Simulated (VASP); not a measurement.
Wanted: the native input for a VASP 6.6.1 run.

- Task: relaxation of the atoms
- Functional: PBE
- Potentials or basis: VASP PAW PBE potentials, release 64 (Si, O)
- Cutoff: 520 eV
- k mesh: 5 × 5 × 4
- Occupations: gaussian, width 0.01 eV
- Spin: no spin polarisation
- Dipole correction: no
- Further INCAR settings: ALGO = Normal; EDIFF = 1e-07; IBRION = 2; EDIFFG = -0.002; NSW = 80

The structure of SiO2 lies in POSCAR:

```
SiO2
1.0
    4.9293700000      0.0000000000      0.0000000000
   -2.4646850000      4.2689596000      0.0000000000
    0.0000000000      0.0000000000      5.4763100000
Si O
3 6
Direct
    0.4697300000      0.0000000000      0.6666666667
    0.0000000000      0.4697300000      0.3333333333
    0.5302700000      0.5302700000      0.0000000000
    0.4135400000      0.2675800000      0.7855800000
    0.7324200000      0.1459600000      0.4522466667
    0.8540400000      0.5864600000      0.1189133333
    0.2675800000      0.4135400000      0.2144200000
    0.1459600000      0.7324200000      0.5477533333
    0.5864600000      0.8540400000      0.8810866667
```

One way to write it, as run:

INCAR

```
  PREC = Accurate
  ENCUT = 520
  EDIFF = 1E-7
  ISMEAR = 0
  SIGMA = 0.01
  LREAL = False
  LASPH = True
  NELM = 120
  ALGO = Normal
  ISIF = 2
  LWAVE = False
  LCHARG = False
  GGA = PE
  IBRION = 2
  NSW = 80
  EDIFFG = -0.002
  GGA_COMPAT = False
  NELMIN = 4
```

KPOINTS

```
Automatic mesh
0
Gamma
  5 5 4
```

Potentials or basis: VASP PAW PBE potentials, release 64 (Si, O).

The run is started by

```console
$ cat potpaw_PBE.64/Si/POTCAR potpaw_PBE.64/O/POTCAR > POTCAR
$ mpirun -np 1 vasp_std > vasp.out
```

It gave:

| Item | Value |
| --- | --- |
| Energy gained by relaxing | 1.2 meV/atom |
| Ionic steps | 15 |
| Pressure after relaxing | 1.6 GPa |
| Band gap on the k mesh | 5.81 eV (least direct gap 6.09 eV) |

It took 8.5 min on 1 thread of Intel Xeon 8259CL, with other jobs on the host, peak memory 0.26 GiB.
